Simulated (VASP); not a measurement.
Set up this calculation in VASP 6.6.1, as the native input.

```yaml
Task: relaxation of cell and atoms
Functional: PBE
Potentials_or_basis: VASP PAW PBE potentials, release 64 (Sn_d, C)
Cutoff: 600 eV
k_mesh: 4 × 4 × 4
Occupations: gaussian, width 0.2 eV
Spin: no spin polarisation
Dipole_correction: no
Further_INCAR_settings: ALGO = Normal; EDIFF = 1e-07; IBRION = 2; EDIFFG = -0.08; NSW = 36; ISIF = 3
```

The structure of SnC4 lies in POSCAR:

```
SnC4
1.0
   -2.7238923200      2.7238923200      3.1508383000
    2.7238923200     -2.7238923200      3.1508383000
    2.7238923200      2.7238923200     -3.1508383000
Sn C
1 4
Direct
    0.0000000000      0.0000000000      0.0000000000
    0.0000000000      0.0000000000      0.5000000000
    0.5000000000      0.5000000000      0.5000000000
    0.0000000000      0.5000000000      0.0000000000
    0.5000000000      0.0000000000      0.0000000000
```

The cell was generated, and may not be a known phase.

One way to write it, as run:

INCAR

```
  PREC = Accurate
  ENCUT = 600
  EDIFF = 1E-7
  ISMEAR = 0
  SIGMA = 0.2
  LREAL = F
  LASPH = T
  NELM = 120
  ALGO = Normal
  ISIF = 3
  LWAVE = F
  LCHARG = F
  GGA = PE
  IBRION = 2
  NSW = 36
  EDIFFG = -0.08
  GGA_COMPAT = F
  NELMIN = 4
```

KPOINTS

```
regular mesh
0
Gamma
  4 4 4
```

Potentials or basis: VASP PAW PBE potentials, release 64 (Sn_d, C).

The run is started by

```bash
$ cat potpaw_PBE.64/Sn_d/POTCAR potpaw_PBE.64/C/POTCAR > POTCAR
$ mpirun -np 1 vasp_std > vasp.out
```

It gave:

```yaml
Relaxed_volume: 10.82 Å³/atom
Relaxed_cell: a = 5.455 Å, b = 5.455 Å, c = 5.455 Å, α = 144.63°, β = 144.63°, γ = 50.89°
Space_group_after_relaxing_to_0.1_Å: I4/mmm (No. 139)
Pressure_after_relaxing: 0.7 GPa
Band_gap_on_the_k_mesh: zero (bands 15 and 16 overlap by 2.12 eV)
```

Caveat: the k points lie up to 0.50 Å⁻¹ apart in the final cell, too coarse for converged energies and pressures of a metal; the volume moved by over 15 % at a fixed basis, so the end points are rough; spin-orbit coupling is left out, which moves the levels of the heavy elements.

It took 9.2 min on 1 thread of Intel Xeon 8481C, on a shared host, peak memory 0.26 GiB.
